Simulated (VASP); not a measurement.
# Cu4RuPtRhAu (P1) in VASP: further runs

Runs on Cu4RuPtRhAu. Level: PBE. Tasks: single point.

Everything below comes from runs of VASP 6.6.1. Logs are shortened: lines on timing, memory, paths and dates and some standing lists are left out, and cuts for length are marked.

## Step 1: The cell of the first run

The typed cell holds 16 atoms: a = 5.427 Å, b = 5.307 Å, c = 8.897 Å, α = 91.23°, β = 90.71°, γ = 119.83°.

## Step 2: Single point, PBE

INCAR

```
PREC = Accurate ; ENCUT = 520
EDIFF = 1E-7 ; ISMEAR = 0
SIGMA = 0.1 ; LREAL = Auto
LASPH = T ; NELM = 100
ALGO = Fast ; ISIF = 2
LWAVE = F ; LCHARG = F
GGA = PE ; NBANDS = 108
ISYM = 0
```

KPOINTS

```
Automatic mesh
0
Gamma
  3 3 2
  0 0 0.5
```

POSCAR

```
Cu4RuPtRhAu
1.0
    2.7503970690     -4.6783488765     -0.0336563037
    2.6305697064      4.6091665279     -0.0582974975
   -0.1471260820     -0.0227625601      8.8954285932
Cu Ru Rh Pt Au
8 2 2 2 2
Direct
    0.3460854923      0.1829250899      0.1254866248
    0.3337563601      0.1610234196      0.6251891628
    0.3404512491      0.6866712699      0.1115853988
    0.3251536974      0.6612029297      0.6283679252
    0.8443366643      0.6793506188      0.1143364836
    0.1565099883      0.3130045598      0.3846899177
    0.6534072413      0.8311310750      0.8733103130
    0.1649583583      0.8342792109      0.8734778971
    0.8396658940      0.1534744744      0.6356068993
    0.8297162969      0.6700838925      0.6228069460
    0.6590988008      0.3119679838      0.3890376255
    0.1663128961      0.3298019989      0.8699779586
    0.6588942945      0.3390526337      0.8681860402
    0.1537934410      0.8188104726      0.3697736481
    0.8548285075      0.1889372546      0.1247758340
    0.6438571876      0.8027706675      0.3673187707
```

Potentials or basis: VASP PAW PBE potentials, release 64 (Cu, Ru_pv, Rh_pv, Pt, Au).

The run is started by

```bash
cat potpaw_PBE.64/Cu/POTCAR potpaw_PBE.64/Ru_pv/POTCAR potpaw_PBE.64/Rh_pv/POTCAR potpaw_PBE.64/Pt/POTCAR potpaw_PBE.64/Au/POTCAR > POTCAR
mpirun -np 1 vasp_std > vasp.out
```

OUTCAR:

```text
PREC = Accurate
   ENCUT = 520
   EDIFF = 1E-7
   ISMEAR = 0
   LREAL = Auto
   LASPH = T
   NELM = 100
   ISIF = 2
   GGA = PE
   ISYM = 0

 ion  position               nearest neighbor table
   1  0.346  0.183  0.125-   3 2.62  15 2.68   5 2.68   3 2.69   5 2.70   8 2.72  12 2.74  11 2.74
                            15 2.75   6 2.75  13 2.75  14 2.79
   2  0.334  0.161  0.625-  13 2.62   4 2.63  11 2.63   6 2.64   9 2.66  12 2.67   4 2.68  10 2.68
                            10 2.70   8 2.71  14 2.72   9 2.77
   3  0.340  0.687  0.112-   8 2.60   7 2.61   1 2.62  15 2.65  12 2.66  16 2.67   5 2.67   1 2.69
                            15 2.74  14 2.74   5 2.75
   4  0.325  0.661  0.628-   2 2.63   7 2.64   6 2.66   8 2.67   9 2.68  12 2.68   2 2.68  10 2.71
                             9 2.71  10 2.72  14 2.77  16 2.80
   5  0.844  0.679  0.114-  15 2.64  13 2.65   8 2.65  14 2.67   3 2.67  15 2.68   7 2.68   1 2.68
                             1 2.70  16 2.72   3 2.75  11 3.02
   6  0.157  0.313  0.385-  14 2.62   2 2.64  16 2.64   4 2.66  15 2.69  11 2.70  14 2.70   9 2.72
                            11 2.73   1 2.75  16 2.75
   7  0.653  0.831  0.873-   3 2.61  13 2.63   9 2.63   4 2.64  12 2.66   8 2.66   5 2.68  13 2.68
                            10 2.72  12 2.73  15 2.74   8 2.77
   8  0.165  0.834  0.873-   3 2.60  12 2.63   5 2.65   7 2.66   4 2.67  12 2.68  13 2.69  13 2.70
                            10 2.70   2 2.71   1 2.72   7 2.77
   9  0.840  0.153  0.636-  10 2.54  12 2.56   7 2.63   2 2.66  13 2.67   4 2.68  11 2.71   4 2.71
                             6 2.72   2 2.77  10 2.77  16 2.84
  10  0.830  0.670  0.623-   9 2.54  11 2.61   2 2.68   8 2.70  13 2.70   2 2.70   4 2.71   4 2.72
                             7 2.72  16 2.72  14 2.75   9 2.77
  11  0.659  0.312  0.389-  10 2.61   2 2.63  16 2.66  16 2.67  14 2.69   6 2.70  14 2.71   9 2.71
                             6 2.73   1 2.74  15 2.79   5 3.02
  12  0.166  0.330  0.870-   9 2.56   8 2.63  13 2.65   7 2.66   3 2.66   2 2.67   4 2.68   8 2.68
                             7 2.73  15 2.73   1 2.74  13 2.78
  13  0.659  0.339  0.868-   2 2.62   7 2.63  12 2.65   5 2.65   9 2.67   7 2.68   8 2.69   8 2.70
                            10 2.70   1 2.75  12 2.78  15 2.80
  14  0.154  0.819  0.370-   6 2.62   5 2.67  11 2.69   6 2.70  16 2.70  11 2.71   2 2.72  16 2.73
                             3 2.74  10 2.75   4 2.77   1 2.79
  15  0.855  0.189  0.125-   5 2.64   3 2.65   5 2.68   1 2.68   6 2.69  12 2.73   3 2.74   7 2.74
                             1 2.75  11 2.79  13 2.80  16 2.84
  16  0.644  0.803  0.367-   6 2.64  11 2.66  11 2.67   3 2.67  14 2.70   5 2.72  10 2.72  14 2.73
                             6 2.75   4 2.80   9 2.84  15 2.84

IMPORTANT INFORMATION: All symmetrisations will be switched off!
NOSYMM: (Re-)initialisation of all symmetry stuff for point group C_1.

----------------------------------------------------------------------------------------

                                     Primitive cell

  volume of cell :     222.1767

[... 117 lines left out ...]
   IALGO  =     68    algorithm
   IMIX   =      4    mixing-type and parameters
     AMIX     =   0.40;   BMIX     =  1.00
     AMIX_MAG =   1.60;   BMIX_MAG =  1.00
  volume/ion in A,a.u.               =      13.89        93.71
  Fermi-wavevector in a.u.,A,eV,Ry     =   1.548441  2.926129 32.622269  2.397669
  Thomas-Fermi vector in A             =   2.653391
   LORBIT       =      0    0 simple, 1 ext, 2 COOP (PROOUT), +10 PAW based schemes
   GGA     = PE    functional components
   LHFCALC =     F    Hartree Fock is set to
   AEXX    =    0.0000 exact exchange contribution
   IVDW    =     0    specifies the selected vdW correction
   LEPSILON=     F    determine dielectric tensor
   LRPA    =     F    only Hartree local field effects (RPA)
 non-spin polarized calculation
 RMM-DIIS sequential band-by-band and
 Gauss-broadening in eV      SIGMA  =   0.10
  energy-cutoff  :      520.00
  volume of cell :      222.18
 maximum number of plane-waves:      5998
   NGX = 21   NGY = 19   NGZ = 33

 number of electron     188.0000011 magnetization

 Free energy of the ion-electron system (eV)
  ---------------------------------------------------
  ext. energy  EPLUGINS =         0.00000000
  ---------------------------------------------------
  free energy    TOTEN  =       -80.22608647 eV

  energy without entropy =      -80.15654522  energy(sigma->0) =      -80.19131584

 E-fermi :   8.9769     XC(G=0): -12.9231

 val. band max:        8.9588116731   @ k =   0.0000  -0.3333   0.2500
 cond. band min:       8.9923516980   @ k =   0.3333   0.0000   0.2500
 fundamental gap:      0.0335400249
 Fermi energy:         8.9768746706

 k-point     1 :      -0.0000    0.0000    0.2500
  band No.  band energies     occupation
      1     -37.2153      2.00000
      2     -37.1826      2.00000
      3     -37.1115      2.00000
      4     -37.0227      2.00000
      5     -36.9823      2.00000
      6     -36.8935      2.00000
[... 970 lines left out ...]
    105      13.0050      0.00000
    106      13.4333      0.00000
 [bands above 106 left out]

------------------------ aborting loop because EDIFF is reached ----------------------------------------

  FORCE on cell =-STRESS in cart. coord.  units (eV):
  Direction    XX          YY          ZZ          XY          YZ          ZX
  --------------------------------------------------------------------------------------
  -------------------------------------------------------------------------------------
  Total        0.1945913      0.1521421      0.0753534     -0.0495093      0.0143991      0.0055276
  in kB        1.4032515      1.0971384      0.5433939     -0.3570255      0.1038357      0.0398609
  external PRESSURE =       1.0145946 kB  Pullay stress =       0.0000000 kB

 VOLUME and BASIS-vectors are now :
 -----------------------------------------------------------------------------
  energy-cutoff  :      520.00
  volume of cell :      222.18
      direct lattice vectors                 reciprocal lattice vectors
     2.750397069 -4.678348877 -0.033656304     0.184534152 -0.105283184  0.002782696
     2.630569706  4.609166528 -0.058297498     0.187313471  0.110097105  0.003379802
    -0.147126082 -0.022762560  8.895428593     0.001925781  0.000323193  0.112449971

 POSITION                                       TOTAL-FORCE (eV/Angst)
 -----------------------------------------------------------------------------------
      1.41461     -0.77883      1.09395         0.005618     -0.002484      0.000248
      1.24956     -0.83348      5.54071         0.003971      0.000023      0.003587
      2.72630      1.56969      0.94111        -0.000278     -0.000740      0.008792
      2.54119      1.51211      5.54011         0.000748      0.003161     -0.005108
      4.09252     -0.82146      0.94905        -0.007019      0.001352      0.007130
      1.19725      0.70173      3.39847         0.000183     -0.000363     -0.006311
[... 8 lines left out ...]
      2.82977     -3.13118      1.07015        -0.004628      0.003425     -0.008199
      3.82856      0.67955      3.19899         0.010770      0.006847      0.001656
 -----------------------------------------------------------------------------------
    total drift:                                0.000228      0.002261     -0.005997

  FREE ENERGIE OF THE ION-ELECTRON SYSTEM (eV)
  ---------------------------------------------------
  free  energy   TOTEN  =       -80.2260864661 eV

  energy  without entropy=      -80.1565452160  energy(sigma->0) =      -80.19131584
```

stdout:

```text
POSCAR found type information on POSCAR CuRuRhPtAu
 POSCAR found :  5 types and      16 ions
 scaLAPACK will be used
 LDA part: xc-table for (Slater+PW92), standard interpolation
 POSCAR, INCAR and KPOINTS ok, starting setup
 FFT: planning ... GRIDC
 FFT: planning ... GRID_SOFT
 FFT: planning ... GRID
 WAVECAR not read
 entering main loop
```

Wall time 9.5 min (1 thread of Intel Xeon Platinum 8488C (Sapphire Rapids), shared host); peak memory 0.42 GiB.

What came out:

- Free energy: -80.2261 eV
- Pressure: 0.1 GPa
- Largest force: 0.019 eV/Å
- Band gap on the k mesh: zero (bands 94 and 95 overlap by 0.47 eV)

Forces on the atoms (eV/Å):
```
Cu   0.006 -0.002  0.000
Cu   0.004  0.000  0.004
Cu   0.000 -0.001  0.009
Cu   0.001  0.003 -0.005
Cu  -0.007  0.001  0.007
Cu   0.000  0.000 -0.006
Cu   0.001 -0.003  0.009
Cu  -0.001  0.003 -0.003
Ru   0.001  0.014 -0.001
Ru  -0.010 -0.010 -0.013
Rh  -0.008 -0.004  0.009
Rh  -0.006 -0.008  0.002
Pt   0.007  0.002 -0.013
Pt   0.007 -0.006  0.007
Au  -0.005  0.003 -0.008
Au   0.011  0.007  0.002
```

Caveat: the k points lie up to 0.45 Å⁻¹ apart; spin-orbit coupling is left out, which moves the levels of the heavy elements.

## Step 3: Single point, PBE

INCAR

```
SYSTEM = Cu4RuPtRhAu
PREC = Accurate ; ENCUT = 520
EDIFF = 1E-6 ; ISMEAR = 0
SIGMA = 0.1 ; LREAL = Auto
LASPH = .TRUE. ; NELM = 80
ALGO = Fast ; ISIF = 2
LWAVE = .FALSE. ; LCHARG = .FALSE.
GGA = PE ; NBANDS = 108
ISYM = 0
```

KPOINTS is that of step 2.

POSCAR

```
Cu4RuPtRhAu
1.0
    2.6970996280     -4.6742082507     -0.0781917721
    2.6918121086      4.6711555115      0.0433621320
   -0.0557274242      0.1122866869      8.8293065131
Cu Ru Rh Pt Au
8 2 2 2 2
Direct
    0.3336265180      0.1548313629      0.1258883509
    0.8122289610      0.1502176494      0.1215170587
    0.8475117158      0.1731201918      0.6290408438
    0.8445280996      0.6770594545      0.6184104881
    0.1577470720      0.3271949577      0.8794846410
    0.6790127938      0.8471842867      0.3772455108
    0.6561962683      0.8284340636      0.8739014161
    0.1751968101      0.8486151033      0.3729998992
    0.3150263715      0.6377905119      0.1325774765
    0.6550478758      0.3231984529      0.8720964344
    0.6757750348      0.3319280543      0.3797117658
    0.1730309705      0.3514571581      0.3648956554
    0.3500112362      0.1799740330      0.6207054066
    0.3448557403      0.6737471669      0.6191536365
    0.8222382370      0.6641512582      0.1287651962
    0.1551111677      0.8265677576      0.8744554434
```

Potentials or basis: VASP PAW PBE potentials, release 64 (Cu, Ru_pv, Rh_pv, Pt, Au).

The run is started by

```bash
cat potpaw_PBE.64/Cu/POTCAR potpaw_PBE.64/Ru_pv/POTCAR potpaw_PBE.64/Rh_pv/POTCAR potpaw_PBE.64/Pt/POTCAR potpaw_PBE.64/Au/POTCAR > POTCAR
mpirun -np 1 vasp_std > vasp.out
```

Run time: 7.8 min. Hardware: 1 thread of Intel Xeon Platinum 8488C (Sapphire Rapids), shared host; peak memory 0.42 GiB.

The run converged. Its results:

| Item | Value |
| --- | --- |
| Free energy | -79.1158 eV |
| Pressure | 0.2 GPa |
| Largest force | 0.046 eV/Å |
| Band gap on the k mesh | zero (bands 94 and 95 overlap by 0.36 eV) |

Forces on the atoms (eV/Å):
```
Cu  -0.009  0.003  0.000
Cu   0.006 -0.010  0.012
Cu   0.008  0.007 -0.002
Cu   0.000 -0.002  0.002
Cu  -0.001 -0.003 -0.011
Cu   0.002  0.007 -0.001
Cu   0.002  0.002 -0.004
Cu  -0.003  0.003  0.003
Ru   0.002 -0.001 -0.038
Ru   0.010 -0.003  0.008
Rh  -0.035  0.030  0.000
Rh   0.008 -0.006  0.018
Pt   0.016 -0.024  0.020
Pt  -0.024  0.008  0.006
Au   0.017 -0.011 -0.017
Au   0.001 -0.001  0.002
```

Stress tensor (GPa, compression positive):
```
 0.25  0.00 -0.04
 0.00  0.18 -0.02
-0.04 -0.02  0.28
```

Levels at points of the mesh, in eV from the Fermi level:
```csv
k point,band 91,band 92,band 93,band 94,band 95,band 96,band 97,band 98
"(0.00, 0.00, 0.25)",-0.06,0.04,0.09,0.18,0.26,0.47,0.66,0.89
```

Caveat: the k points lie up to 0.45 Å⁻¹ apart; spin-orbit coupling is left out, which moves the levels of the heavy elements.

## Step 4: Single point, PBE

This run uses another cell than the first one, of 13.92 Å³/atom.

INCAR

```
SYSTEM = Cu4RuPtRhAu
PREC = Accurate ; ENCUT = 520
EDIFF = 1E-7 ; ISMEAR = 0
SIGMA = 0.1 ; LREAL = Auto
LASPH = .True. ; NELM = 100
ALGO = Fast ; ISIF = 2
LWAVE = .False. ; LCHARG = .False.
GGA = PE ; ISYM = 0
NBANDS = 108
```

KPOINTS is that of step 3.

POSCAR

```
Cu4RuPtRhAu
1.0
    2.6982861875     -4.7103812167     -0.0543792373
    2.6906031845      4.7059454443      0.0775249216
    0.0370330948      0.1218478430      8.7827322076
Cu Ru Rh Pt Au
8 2 2 2 2
Direct
    0.3237453861      0.1536825927      0.6128280882
    0.8371825443      0.1552380181      0.6142183143
    0.3283867469      0.6736903211      0.1358664158
    0.8380311549      0.6697059425      0.6111898235
    0.6639730422      0.3306575611      0.3847344058
    0.1669505013      0.3255744523      0.3712064608
    0.6612026375      0.8389661511      0.3811010616
    0.1810588954      0.8422394205      0.3781977818
    0.3371759104      0.1795706670      0.1210384449
    0.1689990741      0.3282955840      0.8984245212
    0.8157403428      0.1720456376      0.1357814337
    0.6739633844      0.8358986416      0.8674094866
    0.3281399949      0.6446961478      0.6176557993
    0.1745234414      0.8290318084      0.8680655806
    0.8317566590      0.6800543677      0.1440518154
    0.6717306461      0.3326718979      0.8564729608
```

Potentials or basis: VASP PAW PBE potentials, release 64 (Cu, Ru_pv, Rh_pv, Pt, Au).

The run is started by

```bash
cat potpaw_PBE.64/Cu/POTCAR potpaw_PBE.64/Ru_pv/POTCAR potpaw_PBE.64/Rh_pv/POTCAR potpaw_PBE.64/Pt/POTCAR potpaw_PBE.64/Au/POTCAR > POTCAR
mpirun -np 1 vasp_std > vasp.out
```

OUTCAR:

```text
SYSTEM = Cu4RuPtRhAu
   PREC = Accurate
   ENCUT = 520
   EDIFF = 1E-7
   ISMEAR = 0
   LREAL = Auto
   LASPH = .True.
   NELM = 100
   ISIF = 2
   GGA = PE
   ISYM = 0

 ion  position               nearest neighbor table
   1  0.324  0.154  0.613-   8 2.55   5 2.57   6 2.59   4 2.61   2 2.65  13 2.65  14 2.68  16 2.68
                            13 2.77   4 2.78   2 2.78  10 2.99
   2  0.837  0.155  0.614-   7 2.55   5 2.56   4 2.64   6 2.64  13 2.64   1 2.65  12 2.65  16 2.71
                            13 2.75   1 2.78   4 2.79  10 2.93
   3  0.328  0.674  0.136-   6 2.60   8 2.63   7 2.65  11 2.66  10 2.67   9 2.71  15 2.71  15 2.72
                             9 2.72  14 2.73  11 2.73  12 2.87
   4  0.838  0.670  0.611-   7 2.56   5 2.57   8 2.61   1 2.61   2 2.64  16 2.64  13 2.70  13 2.73
                            14 2.74  12 2.77   1 2.78   2 2.79
   5  0.664  0.331  0.385-   2 2.56   1 2.57   4 2.57   8 2.62  15 2.64   7 2.66  11 2.66   6 2.68
                             6 2.75   7 2.76   9 2.77   8 2.77
   6  0.167  0.326  0.371-   1 2.59   3 2.60  11 2.63   2 2.64  13 2.65   8 2.66   7 2.68   5 2.68
                             9 2.69   7 2.72   5 2.75   8 2.77
   7  0.661  0.839  0.381-   2 2.55   4 2.56  13 2.61   8 2.62  15 2.63  11 2.63   3 2.65   5 2.66
                             6 2.68   6 2.72   5 2.76
   8  0.181  0.842  0.378-   1 2.55   4 2.61   7 2.62   5 2.62  15 2.62  13 2.62   3 2.63   6 2.66
                             9 2.73   6 2.77   5 2.77
[... 1165 lines left out ...]

  FORCE on cell =-STRESS in cart. coord.  units (eV):
  Direction    XX          YY          ZZ          XY          YZ          ZX
  --------------------------------------------------------------------------------------
  -------------------------------------------------------------------------------------
  Total        0.0691840      0.1380140      0.1748807      0.0485847     -0.0309518     -0.0313426
  in kB        0.4975408      0.9925349      1.2576640      0.3493998     -0.2225914     -0.2254019
  external PRESSURE =       0.9159133 kB  Pullay stress =       0.0000000 kB

 VOLUME and BASIS-vectors are now :
 -----------------------------------------------------------------------------
  energy-cutoff  :      520.00
  volume of cell :      222.79
      direct lattice vectors                 reciprocal lattice vectors
     2.698286187 -4.710381217 -0.054379237     0.185476734 -0.106056846  0.000689309
     2.690603185  4.705945444  0.077524922     0.185664261  0.106381653 -0.002258761
     0.037033095  0.121847843  8.782732208    -0.000490454 -0.001595690  0.113883991

 POSITION                                       TOTAL-FORCE (eV/Angst)
 -----------------------------------------------------------------------------------
      1.30975     -0.72707      5.37661         0.003544     -0.005137      0.008118
      2.69939     -3.13807      5.36102         0.005529     -0.000517      0.021292
      2.70375      1.64008      1.22765         0.005430      0.006500     -0.006809
      4.08580     -0.72137      5.37426        -0.002242     -0.001364      0.011136
      2.69551     -1.52463      3.36855        -0.002553      0.000193     -0.011360
      1.34022      0.79097      3.27637        -0.001206      0.003788      0.005913
[... 8 lines left out ...]
      4.07941     -0.70004      1.27266        -0.004357      0.004128     -0.008774
      2.73933     -1.49421      7.51143         0.012892     -0.006801      0.015413
 -----------------------------------------------------------------------------------
    total drift:                                0.004187      0.001714      0.002174

  FREE ENERGIE OF THE ION-ELECTRON SYSTEM (eV)
  ---------------------------------------------------
  free  energy   TOTEN  =       -79.8609459000 eV

  energy  without entropy=      -79.8031209015  energy(sigma->0) =      -79.83203340
```

OSZICAR:

```text
N       E                     dE             d eps       ncg     rms          rms(c)
DAV:   1     0.266486262334E+04    0.26649E+04   -0.85573E+04  2040   0.259E+03
DAV:   2     0.399125596248E+03   -0.22657E+04   -0.21890E+04  1944   0.715E+02
DAV:   3    -0.331638515102E+02   -0.43229E+03   -0.39990E+03  1988   0.292E+02
[... 18 lines left out ...]
RMM:  22    -0.798609442790E+02   -0.31571E-05   -0.38868E-05  2964   0.167E-02    0.591E-03
RMM:  23    -0.798609454654E+02   -0.11864E-05   -0.14715E-05  2902   0.944E-03    0.439E-03
RMM:  24    -0.798609457673E+02   -0.30190E-06   -0.49357E-06  3135   0.470E-03    0.292E-03
RMM:  25    -0.798609458803E+02   -0.11300E-06   -0.93954E-07  2058   0.359E-03    0.135E-03
RMM:  26    -0.798609459000E+02   -0.19645E-07   -0.30122E-07  1394   0.283E-03
   1 F= -.79860946E+02 E0= -.79832033E+02  d E =-.578250E-01
```

Run time: 7.9 min. Hardware: 1 thread of Intel Xeon Platinum 8488C (Sapphire Rapids), shared host; peak memory 0.42 GiB.

Results:

```
Free energy            : -79.8609 eV
Pressure               : 0.1 GPa
Largest force          : 0.025 eV/Å
Band gap on the k mesh : zero (bands 94 and 95 overlap by 0.45 eV)
```

Forces in eV/Å, atoms in the order of the input:
```
Cu   0.004 -0.005  0.008
Cu   0.006 -0.001  0.021
Cu   0.005  0.006 -0.007
Cu  -0.002 -0.001  0.011
Cu  -0.003  0.000 -0.011
Cu  -0.001  0.004  0.006
Cu  -0.005 -0.003 -0.006
Cu  -0.005 -0.001 -0.012
Ru   0.004 -0.008  0.000
Ru  -0.010  0.008 -0.014
Rh   0.003 -0.011 -0.014
Rh   0.005  0.021  0.001
Pt   0.001  0.006  0.024
Pt  -0.012 -0.014 -0.013
Au  -0.004  0.004 -0.009
Au   0.013 -0.007  0.015
```

Levels at points of the mesh, in eV from the Fermi level:
```csv
k point,band 91,band 92,band 93,band 94,band 95,band 96,band 97,band 98
"(0.00, 0.00, 0.25)",0.10,0.15,0.27,0.36,0.58,0.66,0.74,0.82
```

Caveat: the k points lie up to 0.45 Å⁻¹ apart; spin-orbit coupling is left out, which moves the levels of the heavy elements.

## Step 5: Overview

```tsv
cell	gap on the mesh (eV)	pressure (GPa)	largest force (eV/Å)
a = 5.427, b = 5.307, c = 8.897 Å, angles 91.2, 90.7, 119.8°, 16 atoms, atomic positions A	none	0.1	0.02
a = 5.397, b = 5.391, c = 8.830 Å, angles 89.1, 91.6, 120.1°, 16 atoms, atomic positions B	none	0.2	0.05
a = 5.429, b = 5.421, c = 8.784 Å, angles 88.4, 91.1, 120.4°, 16 atoms, atomic positions C	none	0.1	0.02
```

Alike in all rows: task single point; level PBE; potentials or basis VASP PAW PBE potentials, release 64 (Cu, Ru_pv, Rh_pv, Pt, Au); no spin polarisation; k mesh 3 × 3 × 2, shifted; cutoff (eV) 520; smearing gaussian 0.1 eV.

Caveats: all runs use coarse meshes; spin-orbit coupling is left out, which moves the levels of the heavy elements.

Total energies depend on the potentials used, so only differences within one code and one set of settings carry meaning.

The gap in the log of VASP goes by the Fermi energy; the results here count the filled bands.